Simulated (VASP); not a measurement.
Input of a VASP 6.6.1 run:

Contents of INCAR:

```
SYSTEM = ZnO
  PREC = Accurate
  ENCUT = 600
  EDIFF = 1E-6
  ISMEAR = 0
  SIGMA = 0.01
  LREAL = .FALSE.
  LASPH = .TRUE.
  NELM = 200
  ALGO = Normal
  ISIF = 2
  LWAVE = .FALSE.
  LCHARG = .FALSE.
  MAGMOM = 0 0 0 0 0 0 0 0 0 0 0 0
  LORBIT = 11
  LSORBIT = .TRUE.
  GGA_COMPAT = .FALSE.
  LORBMOM = .TRUE.
  GGA = PS
  NBANDS = 50
```

The input KPOINTS:

```
regular mesh
0
G
  8 8 6
  0 0 0
```

POSCAR

```
ZnO
1.0
    3.2632187972      0.0000000000      0.0000000000
   -1.6316093986      2.7851493669      0.0000000000
    0.0000000000      0.0000000000      5.2009020606
Zn O
2 2
Direct
    0.3324871450      0.6649742901      0.0007802118
    0.6675128550      0.3350257099      0.5007802118
    0.3317133270      0.6634266539      0.3812197882
    0.6682866730      0.3365733461      0.8812197882
```

Potentials or basis: VASP PAW PBE potentials, release 64 (Zn, O).

Run with:

```bash
$ cat potpaw_PBE.64/Zn/POTCAR potpaw_PBE.64/O/POTCAR > POTCAR
$ mpirun -np 1 vasp_ncl > vasp.out
```

Question: What does it give for the pressure?

Answer: 0.3 GPa.

Question: Predict the net moment.

Answer: 0.00 μB per cell.

Question: Predict the largest force.

Answer: 0.004 eV/Å.

Forces in eV/Å, atoms in the order of the input:
```
Zn   0.000 -0.003  0.002
Zn   0.000  0.003  0.002
O    0.000 -0.003 -0.002
O    0.000  0.003 -0.002
```

Caveat: the PAW data sets were made with another functional, which shifts forces and pressure a little.

Cost: the PBEsol single point with spin-orbit coupling behind this (4 atoms in its input) needed 8.3 min of wall time on one MPI rank of AMD EPYC 9R45 (Zen 5). The host was shared, so the time is rough.
